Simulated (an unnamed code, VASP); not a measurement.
**Pb in VASP and in the unnamed code**

File INCAR:

```
SYSTEM = Pb
ALGO = Fast
EDIFF = 1E-6
ENCUT = 520
GGA = PE
ISIF = 2
ISMEAR = 0
LASPH = .TRUE.
LCHARG = .TRUE.
LELF = .TRUE.
LREAL = .FALSE.
LVHAR = .TRUE.
LWAVE = .FALSE.
NBANDS = 36
NELM = 100
PREC = Accurate
SIGMA = 0.1
```

The input KPOINTS:

```
k-points
0
G
  15 15 4
  0 0 0
```

File POSCAR:

```
Pb
1.0
    3.5817780668      0.0000000000      0.0000000000
   -1.7908890333      3.1019107966      0.0000000000
    0.0000000000      0.0000000000     11.5100706719
Pb
4
Direct
    0.0000000000      0.0000000000      0.0073815597
    0.3333333300      0.6666666700      0.2500000000
    0.0000000000      0.0000000000      0.4926184403
    0.6666666700      0.3333333300      0.7500000000
```

Input for the unnamed code:

```yaml
crystal:
  lattice:
    - [3.5817780668, 0.0, 0.0]
    - [-1.7908890333, 3.1019107966, 0.0]
    - [0.0, 0.0, 11.5100706719]
  atoms:
    - { symbol: Pb, position: [0.0, 0.0, 0.0073815597] }
    - { symbol: Pb, position: [0.33333333, 0.66666667, 0.25] }
    - { symbol: Pb, position: [0.0, 0.0, 0.4926184403] }
    - { symbol: Pb, position: [0.66666667, 0.33333333, 0.75] }
basis:
  ecutwfc: 420
kpoints:
  mp_grid: { grid: [15, 15, 4] }
hamiltonian:
  xc: pbe
scf:
  occupations: { method: gaussian, width: 0.1 }
output:
  forces: true
  stress: true
  eigenvalues: true
```

Alike in both runs: task single point; functional PBE; k mesh 15 × 15 × 4; occupations gaussian, width 0.1 eV; no spin polarisation.

|  | VASP | unnamed code |
| --- | --- | --- |
| version | VASP 6.6.1 | unnamed code |
| potentials or method | VASP PAW PBE potentials, release 64 (Pb_d) | scalar-relativistic, plane waves, PAW |
| plane-wave cutoff (eV) | 520 | 420 |
| valence electrons in the cell | 56 | 56 |

VASP gave:

* gap on the k mesh at the Fermi level (eV): none
* pressure (GPa): 0.0
* traceless stress, the component that is largest in VASP (GPa): 0.66
* rms of the force components (eV/Å): 0.092

Problem. Estimate the unnamed code's values.

Solution. gap on the k mesh at the Fermi level (eV): none; pressure (GPa): 0.1; traceless stress, the component that is largest in VASP (GPa): 0.66; rms of the force components (eV/Å): 0.092.

Atom by atom the forces differ by 0.000 eV/Å (rms over components). A gap of «none» marks a metal or a gap that the smearing closes.

Neither program's run includes spin-orbit coupling.

Cost of the runs:

|  | VASP | unnamed code |
| --- | --- | --- |
| wall time | not given | 46 s |
| run on | 1 core | 1 thread |
| processor | Intel Xeon 8259CL | not recorded |
| launch command | `mpirun -np 1 vasp_std > vasp.out` | `dft run input.yaml --threads 1 --pin off --max-ram 1331MiB --backend cpu --events-out ev --progress --plain --runs-dir out` |

Each run was timed once on a host shared with other jobs, which can slow it. A time includes anything else that the run computed. The unnamed code was a development build.
